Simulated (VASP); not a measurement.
# ScAl3N4 (Cm) in VASP: a series of runs

ScAl3N4 is run at these levels: PBEsol; tasks: single point, relaxation of cell and atoms.

Program: VASP 6.6.1. These are calculated values, not measurements. Logs are shortened: lines on timing, memory, paths and dates and some standing lists are left out, and cuts for length are marked.

### Step 1. The cell of the first run

The structure is monoclinic, space group Cm (No. 8). The conventional cell has a = 11.529 Å, b = 3.209 Å, c = 5.604 Å, α = 90.00°, β = 119.04°, γ = 90.00°. Sc (site symmetry m) has 4 N at 2.01 to 2.07 Å within 2.7 Å. Al (site symmetry m) has 4 N at 1.86 to 1.96 Å within 2.5 Å. Within 2.5 Å of Al (site symmetry m) lie 4 N at 1.88 to 1.95 Å. Al (site symmetry m) has 4 N at 1.91 to 1.96 Å within 2.5 Å. N (site symmetry m) has 3 Al at 1.92 Å and 1 Sc at 2.07 Å within 2.5 Å. Within 2.6 Å of N (site symmetry m) lie 4 Al at 1.95 to 1.96 Å. N (site symmetry m) has 2 Al at 1.86 to 1.88 Å and 2 Sc at 2.01 Å within 2.5 Å. N (site symmetry m) has 3 Al at 1.90 to 1.91 Å and 1 Sc at 2.06 Å within 2.5 Å.

### Step 2. Single point, PBEsol

Input file INCAR:

```
SYSTEM = ScAl3N4
ALGO = Normal
EDIFF = 1E-6
ENCUT = 520
GGA = PS
ISIF = 2
ISMEAR = 0
LASPH = .True.
LCHARG = .True.
LELF = .True.
LREAL = .False.
LVHAR = .True.
LWAVE = .False.
NBANDS = 30
NELM = 100
PREC = Accurate
SIGMA = 0.02
```

Input file KPOINTS:

```
k-points
0
Gamma
  8 6 8
  0 0 0
```

Input file POSCAR:

```
ScAl3N4
1.0
   -3.2086112703      0.0000000000      0.0000000000
    0.0000000000      5.6037654075     -0.0022277261
    1.6043056351     -2.7998636570     -5.0387091941
Sc Al N
1 3 4
Direct
    0.0059291898      0.3363302074      0.0118583796
    0.4999595423      0.8364042278     -0.0000809154
    0.7538069791      0.4169469458      0.5076139583
    0.2461492338      0.9170287797      0.4922984676
    0.8004356978      0.1310045623      0.6008713955
    0.3055267492      0.6425223499      0.6110534985
    0.5673727530      0.2131983969      0.1347455060
    0.0568198550      0.7425645302      0.1136397100
```

Potentials or basis: VASP PAW PBE potentials, release 64 (Sc_sv, Al, N).

On the command line:

```
$ cat potpaw_PBE.64/Sc_sv/POTCAR potpaw_PBE.64/Al/POTCAR potpaw_PBE.64/N/POTCAR > POTCAR
$ mpirun -np 1 vasp_std > vasp.out
```

OUTCAR:

```text
SYSTEM = ScAl3N4
   EDIFF = 1E-6
   ENCUT = 520
   GGA = PS
   ISIF = 2
   ISMEAR = 0
   LASPH = .True.
   LREAL = .False.
   NELM = 100
   PREC = Accurate

 ion  position               nearest neighbor table
   1  0.006  0.336  0.012-   7 2.01   7 2.01   8 2.06   5 2.07   4 3.08   3 3.11   3 3.11   3 3.15
                             4 3.20   4 3.20   2 3.20   2 3.20   2 3.26   2 3.26
   2  0.500  0.836  1.000-   7 1.86   8 1.90   8 1.90   6 1.96   4 3.10   4 3.10   3 3.11   3 3.11
                             3 3.15   4 3.17   1 3.20   1 3.20   1 3.26   1 3.26
   3  0.754  0.417  0.508-   7 1.88   5 1.92   6 1.95   6 1.95   2 3.11   2 3.11   1 3.11   1 3.11
                             2 3.15   1 3.15   4 3.19   4 3.19   4 3.27   4 3.27
   4  0.246  0.917  0.492-   8 1.91   5 1.92   5 1.92   6 1.96   1 3.08   2 3.10   2 3.10   2 3.17
                             3 3.19   3 3.19   1 3.20   1 3.20   3 3.27   3 3.27
   5  0.800  0.131  0.601-   4 1.92   4 1.92   3 1.92   1 2.07
   6  0.306  0.643  0.611-   3 1.95   3 1.95   2 1.96   4 1.96
   7  0.567  0.213  0.135-   2 1.86   3 1.88   1 2.01   1 2.01
   8  0.057  0.743  0.114-   2 1.90   2 1.90   4 1.91   1 2.06

  LATTYP: Found a base centered monoclinic cell.
 ALAT       =    11.5287166399
 B/A-ratio  =     0.2783146963
 C/A-ratio  =     0.4860702215
 COS(beta)  =    -0.4853723845

  Lattice vectors:

 A1 = (   1.6043056351,  -2.7998636570,  -5.0387091941)
 A2 = (  -1.6043056352,  -2.7998636570,  -5.0387091941)
 A3 = (   0.0000000000,   5.6037654075,  -0.0022277261)

Analysis of symmetry for initial positions (statically):
=====================================================================
 Subroutine PRICEL returns:
 Original cell was already a primitive cell.

 Routine SETGRP: Setting up the symmetry group for a
 base centered monoclinic supercell.

 Subroutine GETGRP returns: Found  2 space group operations
 (whereof  2 operations were pure point group operations)
 out of a pool of  4 trial point group operations.

The static configuration has the point symmetry C_1h.

Analysis of symmetry for dynamics (positions and initial velocities):
=====================================================================
 Subroutine PRICEL returns:
 Original cell was already a primitive cell.

 Routine SETGRP: Setting up the symmetry group for a
 base centered monoclinic supercell.

 Subroutine GETGRP returns: Found  2 space group operations
 (whereof  2 operations were pure point group operations)
 out of a pool of  4 trial point group operations.

The dynamic configuration has the point symmetry C_1h.

 Subroutine INISYM returns: Found  2 space group operations
 (whereof  2 operations are pure point group operations),
 and found     1 'primitive' translations

----------------------------------------------------------------------------------------

                                     Primitive cell

  volume of cell :      90.6175

  direct lattice vectors                    reciprocal lattice vectors
    -3.208611270  0.000000000  0.000000000    -0.311661313 -0.000039440 -0.099209848
     0.000000000  5.603765408 -0.002227726     0.000000000  0.178412027 -0.099138357
     1.604305635 -2.799863657 -5.038709194     0.000000000 -0.000078880 -0.198419696

  length of vectors
     3.208611270  5.603765850  5.983445781     0.327070893  0.204106015  0.198419712

  position of ions in fractional coordinates (direct lattice)
     0.005929190  0.336330207  0.011858380
     0.499959542  0.836404228  0.999919085
     0.753806979  0.416946946  0.507613958
     0.246149234  0.917028780  0.492298468
     0.800435698  0.131004562  0.600871396
     0.305526749  0.642522350  0.611053498
     0.567372753  0.213198397  0.134745506
     0.056819855  0.742564530  0.113639710

  ion indices of the primitive-cell ions
   primitive index   ion index
                 1           1
                 2           2
                 3           3
                 4           4
                 5           5
                 6           6
                 7           7
                 8           8

----------------------------------------------------------------------------------------

 KPOINTS: k-points

Automatic generation of k-mesh.
 Grid dimensions read from file:
 generate k-points for:    8    6    8

 Generating k-lattice:

  Cartesian coordinates                     Fractional coordinates (reciprocal lattice)
    -0.038957664 -0.000004930 -0.012401231     0.125000000  0.000000000  0.000000000
     0.000000000  0.029735338 -0.016523060     0.000000000  0.166666667 -0.000000000
     0.000000000 -0.000009860 -0.024802462     0.000000000  0.000000000  0.125000000

  Length of vectors
     0.040883862  0.034017669  0.024802464

  Shift w.r.t. Gamma in fractional coordinates (k-lattice)
     0.000000000  0.000000000  0.000000000

 Subroutine IBZKPT returns following result:
 ===========================================

[... 38 lines left out ...]
   ISIF   =      2    stress and relaxation
   ISYM   =      2    0-nonsym 1-usesym 2-fastsym
   POTIM  = 0.5000    time-step for ionic-motion
   TEBEG  =    0.0;   TEEND  =   0.0 temperature during run
   PSTRESS=    0.0 pullay stress
   NELECT =      40.0000    total number of electrons
   NUPDOWN=      -1.0000    fix difference up-down
   EMIN   =  10.00;   EMAX   =-10.00  energy-range for DOS
   EFERMI =   0.00;   METHOD = LEGACY
   ISMEAR =     0;   SIGMA  =   0.02  broadening in eV -4-tet -1-fermi 0-gaus
   EFERMI_NEDOS =   21; number of points for ismear=-14 and -15
   IALGO  =     38    algorithm
   IMIX   =      4    mixing-type and parameters
     AMIX     =   0.40;   BMIX     =  1.00
     AMIX_MAG =   1.60;   BMIX_MAG =  1.00
  volume/ion in A,a.u.               =      11.33        76.44
  Fermi-wavevector in a.u.,A,eV,Ry     =   1.246496  2.355535 21.140068  1.553751
  Thomas-Fermi vector in A             =   2.380670
   LORBIT       =      0    0 simple, 1 ext, 2 COOP (PROOUT), +10 PAW based schemes
   GGA     = PS    functional components
   LHFCALC =     F    Hartree Fock is set to
   AEXX    =    0.0000 exact exchange contribution
   IVDW    =     0    specifies the selected vdW correction
   LEPSILON=     F    determine dielectric tensor
   LRPA    =     F    only Hartree local field effects (RPA)
 non-spin polarized calculation
 Gauss-broadening in eV      SIGMA  =   0.02
  energy-cutoff  :      520.00
  volume of cell :       90.62
 maximum number of plane-waves:      2466
   NGX = 11   NGY = 21   NGZ = 23

 number of electron      39.9999999 magnetization

 Free energy of the ion-electron system (eV)
  ---------------------------------------------------
  ext. energy  EPLUGINS =         0.00000000
  ---------------------------------------------------
  free energy    TOTEN  =       -65.04544730 eV

  energy without entropy =      -65.04544730  energy(sigma->0) =      -65.04544730

 E-fermi :   5.2546     XC(G=0): -11.0278

 val. band max:        5.0050821853   @ k =   0.5000   0.5000   0.2500
 cond. band min:       8.6361680697   @ k =   0.0000   0.0000   0.0000
 fundamental gap:      3.6310858843
 Fermi energy:         5.2545759364

 k-point     1 :       0.0000    0.0000    0.0000
  band No.  band energies     occupation
      1     -41.3285      2.00000
      2     -20.2588      2.00000
      3     -20.2521      2.00000
      4     -20.0681      2.00000
      5      -9.3736      2.00000
      6      -7.5211      2.00000
[... 22 lines left out ...]
     29      14.0135      0.00000
     30      15.0135      0.00000

 k-point     2 :       0.1250    0.0000   -0.0000
  band No.  band energies     occupation
      1     -41.3236      2.00000
      2     -20.2537      2.00000
      3     -20.2479      2.00000
      4     -20.1236      2.00000
      5      -9.2214      2.00000
      6      -7.4990      2.00000
[... 22 lines left out ...]
     29      14.0605      0.00000
     30      14.6488      0.00000

 k-point     3 :       0.2500    0.0000   -0.0000
  band No.  band energies     occupation
      1     -41.3116      2.00000
      2     -20.3031      2.00000
      3     -20.2378      2.00000
      4     -20.1928      2.00000
      5      -8.7978      2.00000
      6      -7.4132      2.00000
[... 682 lines left out ...]
     29      13.4386      0.00000
     30      13.6107      0.00000

 k-point    24 :       0.2500    0.5000    0.0000
  band No.  band energies     occupation
      1     -41.3116      2.00000
      2     -20.3034      2.00000
      3     -20.2393      2.00000
      4     -20.1941      2.00000
      5      -8.3013      2.00000
      6      -7.8942      2.00000
[... 22 lines left out ...]
     29      13.3580      0.00000
     30      14.3226      0.00000

 [... further k-points ...]
[... 5 lines left out ...]
  --------------------------------------------------------------------------------------
  -------------------------------------------------------------------------------------
  Total        0.1170799      0.1335605      0.1363198      0.0000000      0.0054999      0.0000000
  in kB        2.0700490      2.3614366      2.4102238      0.0000000      0.0972422      0.0000000
  external PRESSURE =       2.2805698 kB  Pullay stress =       0.0000000 kB

 VOLUME and BASIS-vectors are now :
 -----------------------------------------------------------------------------
  energy-cutoff  :      520.00
  volume of cell :       90.62
      direct lattice vectors                 reciprocal lattice vectors
    -3.208611270  0.000000000  0.000000000    -0.311661313 -0.000039440 -0.099209848
     0.000000000  5.603765408 -0.002227726     0.000000000  0.178412027 -0.099138357
     1.604305635 -2.799863657 -5.038709194     0.000000000 -0.000078880 -0.198419696

 POSITION                                       TOTAL-FORCE (eV/Angst)
 -----------------------------------------------------------------------------------
     -0.00000      1.85151     -0.06050         0.000000      0.016772      0.011527
     -0.00000      1.88738     -5.04016         0.000000     -0.005563      0.004817
     -1.60431      0.91522     -2.55865        -0.000000      0.003128     -0.007906
     -0.00000      3.76045     -2.48259        -0.000000     -0.003776     -0.003378
     -1.60431     -0.94824     -3.02791         0.000000     -0.001900      0.040676
      0.00000      1.88968     -3.08035        -0.000000      0.001331     -0.005293
     -1.60431      0.81744     -0.67942        -0.000000     -0.055218     -0.030837
     -0.00000      3.84298     -0.57425        -0.000000      0.045226     -0.009607
 -----------------------------------------------------------------------------------
    total drift:                               -0.000005      0.000013     -0.000389

  FREE ENERGIE OF THE ION-ELECTRON SYSTEM (eV)
  ---------------------------------------------------
  free  energy   TOTEN  =       -65.0454472982 eV

  energy  without entropy=      -65.0454472982  energy(sigma->0) =      -65.04544730
```

Wall time 4.6 min (1 thread of Intel Xeon Platinum 8559C (Emerald Rapids), shared host); peak memory 0.4 GiB.

What came out:

| Item | Value |
| --- | --- |
| Free energy | -65.0454 eV |
| Pressure | 0.2 GPa |
| Largest force | 0.063 eV/Å |
| Band gap on the k mesh | 3.63 eV (least direct gap 3.75 eV) |

Forces on the atoms (eV/Å):
```
Sc   0.000  0.017  0.012
Al   0.000 -0.006  0.005
Al   0.000  0.003 -0.008
Al   0.000 -0.004 -0.003
N    0.000 -0.002  0.041
N    0.000  0.001 -0.005
N    0.000 -0.055 -0.031
N    0.000  0.045 -0.010
```

Caveat: the PAW data sets were made with another functional, which shifts forces and pressure a little. A k mesh can miss the band edges.

### Step 3. Single point, PBEsol (atoms moved along the polar distortion)

Input file INCAR:

```
SYSTEM = ScAl3N4
ALGO = Normal ; EDIFF = 1E-6
ENCUT = 520 ; GGA = PS
ISIF = 2 ; ISMEAR = 0
LASPH = .TRUE. ; LCHARG = .FALSE.
LREAL = .FALSE. ; LWAVE = .FALSE.
NBANDS = 30 ; NELM = 60
PREC = Accurate ; SIGMA = 0.01
```

Input file KPOINTS:

```
k-points
0
G
  8 6 8
  0 0 0
```

POSCAR is that of step 2.

Potentials or basis: VASP PAW PBE potentials, release 64 (Sc_sv, Al, N).

On the command line:

```
$ cat potpaw_PBE.64/Sc_sv/POTCAR potpaw_PBE.64/Al/POTCAR potpaw_PBE.64/N/POTCAR > POTCAR
$ mpirun -np 1 vasp_std > vasp.out
```

Wall time 3.9 min (1 thread of Intel Xeon Platinum 8559C (Emerald Rapids), shared host); peak memory 0.39 GiB.

It converged, with:

```
Free energy            : -65.0454 eV
Pressure               : 0.2 GPa
Largest force          : 0.063 eV/Å
Band gap on the k mesh : 3.63 eV (least direct gap 3.75 eV)
```

Forces in eV/Å, atoms in the order of the input:
```
Sc   0.000  0.017  0.012
Al   0.000 -0.006  0.005
Al   0.000  0.003 -0.008
Al   0.000 -0.004 -0.003
N    0.000 -0.002  0.041
N    0.000  0.001 -0.005
N    0.000 -0.055 -0.031
N    0.000  0.045 -0.010
```

Levels at points of the mesh, in eV from the valence-band top:
```csv
k point,band 18,band 19,band 20,band 21,band 22,band 23
"(0.00, 0.00, 0.00)",-0.55,-0.44,-0.12,3.63,4.46,4.80
"(0.50, 0.00, 0.00)",-0.92,-0.38,-0.24,4.35,4.63,5.06
"(0.00, 0.50, 0.00)",-0.65,-0.37,-0.28,4.53,5.42,5.65
"(0.50, 0.50, 0.00)",-0.97,-0.26,-0.01,4.17,4.43,4.90
"(0.00, 0.00, 0.50)",-0.72,-0.50,-0.40,4.36,4.62,5.48
"(0.00, 0.50, 0.50)",-0.90,-0.15,-0.06,4.69,5.15,5.58
```

Caveat: the cell differs from its parent crystal (atoms moved along the polar distortion); the PAW data sets were made with another functional, which shifts forces and pressure a little. A k mesh can miss the band edges.

### Step 4. Relaxation of cell and atoms, PBEsol

This run uses another cell than the first one, of 11.37 Å³/atom.

Input file INCAR:

```
PREC     = Accurate       # precision mode
ENCUT    = 600            # plane-wave cutoff, eV
EDIFF    = 1E-6           # SCF threshold, eV
ISMEAR   = 0              # smearing method
SIGMA    = 0.1            # smearing width, eV
LREAL    = False          # projectors in reciprocal space
LASPH    = True           # aspherical terms in the spheres
NELM     = 100            # most SCF steps
ALGO     = Normal         # electronic algorithm
ISIF     = 3              # what is computed and relaxed
LWAVE    = False          # write WAVECAR
LCHARG   = False          # write CHGCAR
GGA      = PS             # functional
IBRION   = 2              # ionic algorithm
NSW      = 100            # ionic steps
EDIFFG   = -0.05          # ionic threshold
```

Input file KPOINTS:

```
Automatic mesh
0
Gamma
  6 6 6
```

Input file POSCAR:

```
ScAl3N4
1.0
   -3.2215000000      0.0000000000      0.0000000000
    0.0000000000      5.5798016766      0.0000000000
    1.6107500000     -2.7899008383     -5.0615000000
Sc Al N
1 3 4
Direct
    0.0000000000      0.3333333300      0.0000000000
    0.5000000000      0.8333333300      0.0000000000
    0.7500000000      0.4166666700      0.5000000000
    0.2500000000      0.9166666700      0.5000000000
    0.8090000000      0.1423333300      0.6180000000
    0.3090000000      0.6423333300      0.6180000000
    0.5590000000      0.2256666700      0.1180000000
    0.0590000000      0.7256666700      0.1180000000
```

On the command line:

```
$ cat potpaw_PBE.64/Sc_sv/POTCAR potpaw_PBE.64/Al/POTCAR potpaw_PBE.64/N/POTCAR > POTCAR
$ mpirun -np 1 vasp_std > vasp.out
```

Run time: 8.7 min. Hardware: 1 thread of Intel Xeon 6975P-C (Granite Rapids), shared host; peak memory 0.37 GiB.

It converged, with:

```yaml
Free_energy: -65.0515 eV
Relaxed_volume: 11.34 Å³/atom
Relaxed_cell: a = 3.205 Å, b = 5.602 Å, c = 5.990 Å, α = 117.80°, β = 105.52°, γ = 90.00°
Space_group_after_relaxing_to_0.1_Å: Cm (No. 8)
Energy_gained_by_relaxing: 67.1 meV/atom
Ionic_steps: 10
Pressure_after_relaxing: 0.1 GPa
Largest_force_after_relaxing: 0.048 eV/Å
Band_gap_on_the_k_mesh: 3.66 eV (least direct gap 3.77 eV)
```

Forces in eV/Å, atoms in the order of the input:
```
Sc   0.000 -0.009 -0.025
Al   0.000 -0.043  0.022
Al   0.000  0.012 -0.030
Al   0.000  0.026 -0.014
N    0.000  0.002 -0.011
N    0.000  0.000  0.033
N    0.000 -0.010  0.018
N    0.000  0.022  0.007
```

Stress tensor (GPa, compression positive):
```
 0.15  0.00  0.00
 0.00 -0.05  0.07
 0.00  0.07  0.08
```

Step by step:
| step | energy change (eV) | largest force (eV/Å) | pressure (GPa) | volume (Å³) |
| --- | --- | --- | --- | --- |
| 1 | 0.0000 | 3.1706 | 2.00 | 90.98 |
| 2 | -0.4104 | 1.2321 | -3.87 | 92.86 |
| 3 | -0.4917 | 0.4442 | -2.75 | 92.29 |
| 4 | -0.5146 | 0.3389 | 1.80 | 89.93 |
| 5 | -0.5206 | 0.2483 | 0.32 | 90.65 |
| 6 | -0.5273 | 0.1607 | 0.15 | 90.71 |
| 7 | -0.5295 | 0.2542 | 0.00 | 90.76 |
| 8 | -0.5341 | 0.1314 | -0.11 | 90.80 |
| 9 | -0.5358 | 0.1081 | -0.24 | 90.85 |
| 10 | -0.5367 | 0.0478 | 0.06 | 90.68 |

Final structure:
```xyz
8
Lattice="-3.2050 0.0000 0.0000 0.0000 5.6022 -0.0039 1.6025 -2.7976 -5.0485" Properties=species:S:1:pos:R:3 pbc="T T T"
Sc    0.0000    1.8536   -0.0498
Al   -1.6025    4.6897   -0.0087
Al   -1.6025    0.9166   -2.5635
Al    0.0000    3.7532   -2.4859
N    -1.6025   -0.9493   -3.0265
N     0.0000    1.8886   -3.0972
N    -1.6025    0.8214   -0.6855
N     0.0000    3.8413   -0.5793
```

Levels at points of the mesh, in eV from the valence-band top:
| k point | band 16 | band 17 | band 18 | band 19 | band 20 | band 21 | band 22 | band 23 | band 24 | band 25 |
| --- | --- | --- | --- | --- | --- | --- | --- | --- | --- | --- |
| (0.00, 0.00, 0.00) | -0.64 | -0.61 | -0.51 | -0.39 | -0.11 | 3.66 | 4.47 | 4.82 | 5.07 | 5.57 |
| (0.50, 0.00, 0.00) | -1.80 | -1.31 | -0.90 | -0.36 | -0.21 | 4.36 | 4.65 | 5.07 | 6.00 | 6.12 |
| (0.00, 0.50, 0.00) | -1.05 | -0.73 | -0.64 | -0.33 | -0.25 | 4.54 | 5.42 | 5.67 | 5.78 | 6.42 |
| (0.00, 0.50, 0.50) | -1.05 | -1.01 | -0.89 | -0.12 | -0.02 | 4.70 | 5.14 | 5.61 | 5.75 | 6.13 |
| (0.50, 0.50, 0.00) | -1.58 | -1.46 | -0.94 | -0.24 | -0.01 | 4.19 | 4.44 | 4.91 | 5.20 | 6.18 |
| (0.00, 0.00, 0.50) | -0.94 | -0.78 | -0.69 | -0.46 | -0.36 | 4.37 | 4.64 | 5.51 | 5.62 | 6.48 |

Caveat: the PAW data sets were made with another functional, which shifts forces and pressure a little; the relaxation stopped at a loose force limit of 0.05 eV/Å, so its end isn't a converged minimum. A k mesh can miss the band edges.

### Step 5. Summary

| task | cell | k mesh | cutoff (eV) | smearing | gap on the mesh (eV) | pressure (GPa) | largest force (eV/Å) |
| --- | --- | --- | --- | --- | --- | --- | --- |
| single point | a = 3.209, b = 5.604, c = 5.983 Å, angles 117.9, 105.6, 90.0°, 8 atoms, atomic positions A | 8 × 6 × 8 | 520 | gaussian 0.02 eV | 3.63 | 0.2 | 0.06 |
| single point | a = 3.209, b = 5.604, c = 5.983 Å, angles 117.9, 105.6, 90.0°, 8 atoms, atomic positions A | 8 × 6 × 8 | 520 | gaussian 0.01 eV | 3.63 | 0.2 | 0.06 |
| relaxation of cell and atoms | relaxed from a = 3.221, b = 5.580, c = 6.000 Å, angles 117.7, 105.6, 90.0°, 8 atoms, atomic positions B | 6 × 6 × 6 | 600 | gaussian 0.1 eV | 3.66 | 0.1 | 0.05 |

Alike in all rows: level PBEsol; potentials or basis VASP PAW PBE potentials, release 64 (Sc_sv, Al, N); no spin polarisation.

Caveats: the PAW data sets were made with another functional, which shifts forces and pressure a little; the relaxation stopped at a loose force limit of 0.05 eV/Å, so its end isn't a converged minimum (at least some runs).

Total energies depend on the potentials used, so only differences within one code and one set of settings carry meaning.
